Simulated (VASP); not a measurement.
A run of VASP 6.6.1 is set up as follows.

Contents of POSCAR:

```
Si
1.0
    3.7745639997      0.0000000000      0.0000000000
   -1.8872819998      3.2688683119      0.0000000000
    0.0000000000      0.0000000000      6.3726961364
Si
4
Direct
    0.3333333333      0.6666666667      0.0013916822
    0.6666666667      0.3333333333      0.5013916822
    0.3333333333      0.6666666667      0.3726083178
    0.6666666667      0.3333333333      0.8726083178
```

File INCAR.step1:

```
SYSTEM = Si
PREC = Accurate
ENCUT = 550
ISMEAR = 0
SIGMA = 0.01
LREAL = .False.
LASPH = .True.
NELM = 120
NBANDS = 16
GGA = PE
ALGO = Normal
EDIFF = 1E-5
LWAVE = .True.
LCHARG = .False.
GGA_COMPAT = .False.
```

INCAR.step2

```
SYSTEM = Si
PREC = Accurate
ENCUT = 550
EDIFF = 1E-6
ISMEAR = 0
SIGMA = 0.01
LREAL = .False.
LASPH = .True.
NELM = 120
ALGO = Normal
ISIF = 2
LWAVE = .False.
LCHARG = .False.
METAGGA = R2SCAN
LMIXTAU = .True.
NBANDS = 16
ISTART = 1
GGA_COMPAT = .False.
```

The input KPOINTS:

```
Automatic mesh
0
Gamma
  9 9 4
  0 0 0
```

Potentials or basis: VASP PAW PBE potentials, release 64 (Si).

The run is started by

```bash
$ cat potpaw_PBE.64/Si/POTCAR > POTCAR
$ cp INCAR.step1 INCAR
$ mpirun -np 1 vasp_std > vasp.out
$ cp INCAR.step2 INCAR
$ mpirun -np 1 vasp_std > vasp.out
```

(1) Estimate the largest force.

(2) Estimate the pressure.

(3) Estimate the band gap on the k mesh.

Answers

(1) 0.004 eV/Å.

(2) 2.3 GPa.

(3) 0.67 eV (least direct gap 1.65 eV).

Caveat: the PAW data sets were made with another functional, which shifts forces and pressure a little.

Run time: the r2SCAN single point behind this (4 atoms in its input) took 2.3 min of wall time on one MPI rank of Intel Xeon 8481C. The host was shared with other jobs, which can slow a run.
